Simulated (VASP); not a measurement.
# TaTe in VASP: notebook, part 2 of 2

VASP 6.6.1. Earlier steps stand in the parts before.

**3. Relaxation of cell and atoms, PBE+U**

File INCAR:

```
PREC = Accurate
ENCUT = 500
EDIFF = 1E-7
ISMEAR = 0
SIGMA = 0.1
LREAL = F
LASPH = T
NELM = 200
ALGO = Normal
ISIF = 3
LWAVE = F
LCHARG = F
LMAXMIX = 4
LDAU = T
LDAUTYPE = 2
LDAUL = 2 -1
LDAUU = 3 0
LDAUJ = 0 0
LDAUPRINT = 1
GGA = PE
IBRION = 2
NSW = 100
EDIFFG = -0.01
GGA_COMPAT = F
NELMIN = 4
```

File KPOINTS:

```
regular mesh
0
Gamma
  16 16 16
```

File POSCAR:

```
TaTe
1.0
    3.4184670918      0.0000000000      0.0000000000
    0.0000000000      3.4184670918      0.0000000000
    0.0000000000      0.0000000000      3.4184670918
Ta Te
1 1
Direct
    0.5000000000      0.5000000000      0.5000000000
    0.0000000000      0.0000000000      0.0000000000
```

Potentials or basis: VASP PAW PBE potentials, release 64 (Ta_pv, Te).

Command:

```bash
cat potpaw_PBE.64/Ta_pv/POTCAR potpaw_PBE.64/Te/POTCAR > POTCAR
mpirun -np 1 vasp_std > vasp.out
```

OUTCAR:

```text
PREC = Accurate
   ENCUT = 500
   EDIFF = 1E-7
   ISMEAR = 0
   LREAL = F
   LASPH = T
   NELM = 200
   ISIF = 3
   GGA = PE
   IBRION = 2
   NSW = 100
   EDIFFG = -0.01
   NELMIN = 4

 ion  position               nearest neighbor table
   1  0.500  0.500  0.500-   2 2.96   2 2.96   2 2.96   2 2.96   2 2.96   2 2.96   2 2.96   2 2.96

   2  0.000  0.000  0.000-   1 2.96   1 2.96   1 2.96   1 2.96   1 2.96   1 2.96   1 2.96   1 2.96

  LATTYP: Found a simple cubic cell.
 ALAT       =     3.4184670918

  Lattice vectors:

 A1 = (   3.4184670918,   0.0000000000,   0.0000000000)
[... 651 lines left out ...]
  o =  0.2827  v =  0.0000  0.0000  0.0317 -0.0000  0.9995  0.0000  0.0000  0.0000  0.0000  0.0000      0.0000  0.0000  0.0000  0.0000  0.0000  0.0000  0.0000  0.0000  0.0000  0.0000
  o =  0.2827  v =  0.0000  0.0000  0.0000  0.0000  0.0000  0.0000 -0.0000 -0.9995  0.0000  0.0317      0.0000  0.0000  0.0000  0.0000  0.0000  0.0000  0.0000  0.0000  0.0000  0.0000
  o =  0.2827  v =  0.0000 -0.0000 -0.9995  0.0000  0.0317  0.0000  0.0000  0.0000  0.0000  0.0000      0.0000  0.0000  0.0000  0.0000  0.0000  0.0000  0.0000  0.0000  0.0000  0.0000

--------------------------------------- Ionic step        3  -------------------------------------------

 number of electron      17.0000000 magnetization

 Free energy of the ion-electron system (eV)
  ---------------------------------------------------
  ext. energy  EPLUGINS =         0.00000000
  ---------------------------------------------------
  free energy    TOTEN  =       -11.89495817 eV

  energy without entropy =      -11.88278797  energy(sigma->0) =      -11.88887307

 E-fermi :   9.6908     XC(G=0): -11.7769

 val. band max:        9.6845050324   @ k =   0.4375   0.3750   0.0000
 cond. band min:       9.6939014918   @ k =   0.3750   0.3750   0.3125
 fundamental gap:      0.0093964595
 Fermi energy:         9.6908349444

 k-point     1 :       0.0000    0.0000    0.0000
  band No.  band energies     occupation
      1     -26.1696      2.00000
      2     -26.1696      2.00000
      3     -26.1696      2.00000
      4      -5.1894      2.00000
      5       6.8364      2.00000
      6       6.8364      2.00000
      7       7.9889      2.00000
      8       7.9889      2.00000
      9       7.9889      2.00000
     10      11.1118      0.00000
     11      11.1639      0.00000
     12      11.1639      0.00000
[... 374 lines left out ...]
  FREE ENERGIE OF THE ION-ELECTRON SYSTEM (eV)
  ---------------------------------------------------
  free  energy   TOTEN  =       -11.8949581695 eV

  energy  without entropy=      -11.8827879665  energy(sigma->0) =      -11.88887307

 reached required accuracy - stopping structural energy minimisation
```

Run time: 3.3 min. Hardware: 1 thread of Oxide Virtual Turin-like, shared host; peak memory 0.2 GiB.

What came out:

- Free energy: -11.8950 eV
- Relaxed volume: 20.58 Å³/atom
- Relaxed cell: a = 3.453 Å, b = 3.453 Å, c = 3.453 Å, α = 90.00°, β = 90.00°, γ = 90.00°
- Space group after relaxing (to 0.1 Å): Pm-3m (No. 221)
- Energy gained by relaxing: 7.9 meV/atom
- Ionic steps: 3
- Pressure after relaxing: 0.0 GPa
- Band gap on the k mesh: zero (an odd number of electrons rules out a gap without spin polarisation)

The path:
```tsv
step	energy change (eV)	largest force (eV/Å)	pressure (GPa)	volume (Å³)
1	0.0000	0.0000	4.38	39.95
2	0.0240	0.0000	-5.97	43.19
3	-0.0159	0.0000	-0.04	41.16
```

Final structure:
```
CELL_PARAMETERS angstrom
3.45273 0.00000 0.00000
0.00000 3.45273 0.00000
0.00000 0.00000 3.45273
ATOMIC_POSITIONS crystal
Ta 0.50000 0.50000 0.50000
Te 0.00000 0.00000 0.00000
```

Eigenvalues of the final occupation matrices:
```tsv
site	spin	trace	eigenvalues
site 1 d	1	1.12	0.19 0.19 0.19 0.28 0.28
site 1 d	2	1.12	0.19 0.19 0.19 0.28 0.28
```

Caveat: spin-orbit coupling is left out, which moves the levels of the heavy elements; an odd number of electrons without spin polarisation forces a metal; a magnetic or distorted state may lie lower; U without spin polarisation on a metal has little footing; the U is typed as a test and isn't derived for this compound.

The gap in the log of VASP goes by the Fermi energy; the results here count the filled bands.